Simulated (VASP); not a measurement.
Write the native input for VASP 6.6.1 that does the following.

* Task: single point
* Functional: PBE
* Dispersion: D3(BJ)
* Potentials or basis: VASP PAW PBE potentials, release 64 (Ga_d, P, C, O)
* Cutoff: 520 eV
* k mesh: 6 × 6 × 1
* Occupations: gaussian, width 0.05 eV
* Spin: no spin polarisation
* Dipole correction: yes
* Further INCAR settings: ALGO = Normal; EDIFF = 1e-06; NBANDS = 52; NELMDL = -8

The structure of Ga4P4CO lies in POSCAR:

```
Ga4P4CO
1.0
    7.7624158061      0.0000000000      0.0000000000
   -3.8812079030      6.7224492828      0.0000000000
    0.0000000000      0.0000000000     18.3968054281
Ga P C O
4 4 1 1
Direct
    0.1666666667      0.3333333333      0.2389983112
    0.1666666667      0.8333333333      0.2389983112
    0.6666666667      0.3333333333      0.2389983112
    0.6666666667      0.8333333333      0.2389983112
    0.3333333333      0.1666666667      0.2174290540
    0.3333333333      0.6666666667      0.2174290540
    0.8333333333      0.1666666667      0.2174290540
    0.8333333333      0.6666666667      0.2174290540
    0.4298990621      0.5701009379      0.3346670949
    0.5701009379      0.4298990621      0.3346670949
```

The input as run:

INCAR

```
SYSTEM = Ga4P4CO
  ALGO = Normal
  DIPOL = 0.5 0.5 0.250
  EDIFF = 1E-6
  ENCUT = 520
  GGA = PE
  GGA_COMPAT = .FALSE.
  IDIPOL = 3
  ISIF = 2
  ISMEAR = 0
  IVDW = 12
  LASPH = .TRUE.
  LCHARG = .TRUE.
  LDIPOL = .TRUE.
  LELF = .TRUE.
  LREAL = .FALSE.
  LVACPOTAV = .TRUE.
  LVHAR = .TRUE.
  LWAVE = .FALSE.
  NBANDS = 52
  NELM = 120
  NELMDL = -8
  PREC = Accurate
  SIGMA = 0.05
```

KPOINTS

```
k-points
0
G
  6 6 1
  0 0 0
```

Potentials or basis: VASP PAW PBE potentials, release 64 (Ga_d, P, C, O).

Run with:

```bash
$ cat potpaw_PBE.64/Ga_d/POTCAR potpaw_PBE.64/P/POTCAR potpaw_PBE.64/C/POTCAR potpaw_PBE.64/O/POTCAR > POTCAR
$ mpirun -np 1 vasp_std > vasp.out
```

Results of the run:

The largest force is 4.208 eV/Å, the band gap on the k mesh is 0.05 eV (least direct gap 0.06 eV) and the dispersion energy per atom is -0.128 eV.

Caveat: semilocal functionals underestimate gaps, and a narrow one can read as zero.

It took 60 min on 1 thread of Intel Xeon 8259CL (shared host), peak memory 1.3 GiB.
